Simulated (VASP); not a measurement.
Wanted: the native input for a VASP 6.6.1 run.

```yaml
Task: single point
Functional: PBEsol
Potentials_or_basis: VASP PAW PBE potentials, release 64 (Ti_sv, Co)
Cutoff: 520 eV
k_mesh: 1 × 1 × 1
Occupations: gaussian, width 0.1 eV
Spin: collinear spin, ferrimagnetic start
Starting_moments: "[-0.34, 1.19, 1.14, 1.16] μB"
Dipole_correction: no
Further_INCAR_settings: ALGO = Normal; EDIFF = 1e-06; NBANDS = 32
```

The structure of TiCo3 lies in POSCAR:

```
TiCo3
1.0
    3.6591064345      0.0754268660     -0.0052925882
    0.0754268660      3.6456468905     -0.0024109302
   -0.0052925882     -0.0024109302      3.5996722567
Ti Co
1 3
Direct
    0.0075993681     -0.0237615617     -0.0192210298
    0.0298564329      0.4917147949      0.5033253057
    0.4901663622      0.0268329772      0.5525157989
    0.4890078737      0.5601020124      0.0495260390
```

These files were run (other wordings do the same):

INCAR

```
PREC = Accurate
ENCUT = 520
EDIFF = 1E-6
ISMEAR = 0
SIGMA = 0.1
LREAL = False
LASPH = True
NELM = 150
ALGO = Normal
ISIF = 2
LWAVE = False
LCHARG = False
ISPIN = 2
MAGMOM = -0.34 1.19 1.14 1.16
LORBIT = 11
LMAXMIX = 4
GGA = PS
NBANDS = 32
```

KPOINTS

```
regular mesh
0
Gamma
  1 1 1
```

Potentials or basis: VASP PAW PBE potentials, release 64 (Ti_sv, Co).

Run with:

```sh
$ cat potpaw_PBE.64/Ti_sv/POTCAR potpaw_PBE.64/Co/POTCAR > POTCAR
$ mpirun -np 1 vasp_gam > vasp.out
```

Results of the run:

The pressure is -11.9 GPa. The largest force is 3.842 eV/Å, the net moment is 3.48 μB per cell and the site moments are Ti +0.24; Co +0.83, +1.22, +1.05 μB. The valence electrons inside the program's atomic spheres are Ti 10.64; Co 8.38, 8.41 (each value once).

Caveat: the k points lie up to 1.75 Å⁻¹ apart; the PAW data sets were made with another functional, which shifts forces and pressure a little.

Run time: 83 s on 1 thread of Intel Xeon 8259CL (shared host), peak memory 0.16 GiB.
